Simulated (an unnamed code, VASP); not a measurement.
## MgO in VASP and in the unnamed code

```
CELL_PARAMETERS angstrom
2.98199 0.00000 0.00000
-1.49100 2.58248 0.00000
0.00000 0.00000 10.07771
ATOMIC_POSITIONS crystal
Mg 0.66667 0.33333 0.87805
Mg 0.33333 0.66667 0.12195
Mg 0.33333 0.66667 0.37805
Mg 0.66667 0.33333 0.62195
O 0.00000 0.00000 0.00000
O 0.00000 0.00000 0.50000
O 0.66667 0.33333 0.25000
O 0.33333 0.66667 0.75000
```

Alike in both runs: task single point; functional PBE; k mesh 6 × 6 × 2; occupations gaussian, width 0.1 eV; no spin polarisation.

|  | VASP | unnamed code |
| --- | --- | --- |
| version | VASP 6.6.1 | unnamed code |
| potentials or method | VASP PAW PBE potentials, release 64 (Mg, O) | scalar-relativistic, plane waves, PAW |
| plane-wave cutoff (eV) | 520 | 420 |
| valence electrons in the cell | 32 | 64 |

|  | VASP | unnamed code | unnamed code less VASP |
| --- | --- | --- | --- |
| gap on the k mesh at the Fermi level (eV) | 4.15 | 4.17 | +0.017 |
| least direct gap on the mesh (eV) | 4.15 | 4.17 | +0.017 |
| pressure (GPa) | -0.7 | 0.0 | +0.68 |

With one functional, cell and mesh, what is left measures potentials, basis and numerics. VASP's potentials hold 32 valence electrons a cell and the unnamed code's 64, so a difference there can come from the potentials and not from the codes.

Time and hardware:

|  | VASP | unnamed code |
| --- | --- | --- |
| wall time | not given | 0.72 s |
| run on | 1 core | 4 threads |
| processor | AMD EPYC 9R45 (Zen 5) | Arm Neoverse V1 |
| launch command | `mpirun -np 1 vasp_std > vasp.out` | `dft run input.yaml --threads 4 --pin off --max-ram 8192MiB --backend cpu --events-out ev --progress --plain --runs-dir out` |

Each time is that of a single run on a shared host, so it is rough. A run may also have computed things that aren't shown. The unnamed code was a development build. These times show the scale of the cost.
